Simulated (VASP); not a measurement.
Write the native input for VASP 6.6.1 that does the following.

| Property | Result |
| --- | --- |
| Task | single point |
| Functional | PBE |
| Potentials or basis | VASP PAW PBE potentials, release 64 (Cs_sv, Ni, Sn_d) |
| Cutoff | 520 eV |
| k mesh | 6 × 6 × 4 |
| Occupations | gaussian, width 0.1 eV |
| Spin | no spin polarisation |
| Dipole correction | no |
| Further INCAR settings | ALGO = Normal; EDIFF = 1e-06; NBANDS = 24 |

The structure of CsNiSn lies in POSCAR:

```
CsNiSn
1.0
    3.6424131191      0.0000000000      0.0000000000
    0.0000000000      3.6424131191      0.0000000000
    0.0000000000      0.0000000000      7.2240847816
Cs Ni Sn
1 1 1
Direct
    0.0000000000      0.0000000000      0.0000000000
    0.5000000000      0.5000000000      0.5000000000
    0.0000000000      0.0000000000      0.5000000000
```

The cell was generated, and may not be a known phase.

The input as run:

INCAR

```
SYSTEM = CsNiSn
ALGO     = Normal         ! electronic algorithm
EDIFF    = 1E-6           ! SCF threshold, eV
ENCUT    = 520            ! plane-wave cutoff, eV
GGA      = PE             ! functional
ISIF     = 2              ! what is computed and relaxed
ISMEAR   = 0              ! smearing method
LASPH    = .TRUE.         ! aspherical terms in the spheres
LCHARG   = .TRUE.         ! write CHGCAR
LELF     = .TRUE.         ! ELF
LREAL    = .FALSE.        ! projectors in reciprocal space
LVHAR    = .TRUE.       
LWAVE    = .FALSE.        ! write WAVECAR
NBANDS   = 24             ! bands
NELM     = 80             ! most SCF steps
PREC     = Accurate       ! precision mode
SIGMA    = 0.1            ! smearing width, eV
```

KPOINTS

```
k-points
0
G
  6 6 4
  0 0 0
```

Potentials or basis: VASP PAW PBE potentials, release 64 (Cs_sv, Ni, Sn_d).

Run with:

```console
$ cat potpaw_PBE.64/Cs_sv/POTCAR potpaw_PBE.64/Ni/POTCAR potpaw_PBE.64/Sn_d/POTCAR > POTCAR
$ mpirun -np 1 vasp_std > vasp.out
```

It gave:

| Property | Result |
| --- | --- |
| Pressure | 0.1 GPa |
| Band gap on the k mesh | zero (an odd number of electrons rules out a gap without spin polarisation) |

Caveat: spin-orbit coupling is left out, which moves the levels of the heavy elements.

Run time: 34 s on 1 thread of AMD EPYC 9R45 96-Core Processor (Zen 5), with other jobs on the host, peak memory 0.21 GiB.
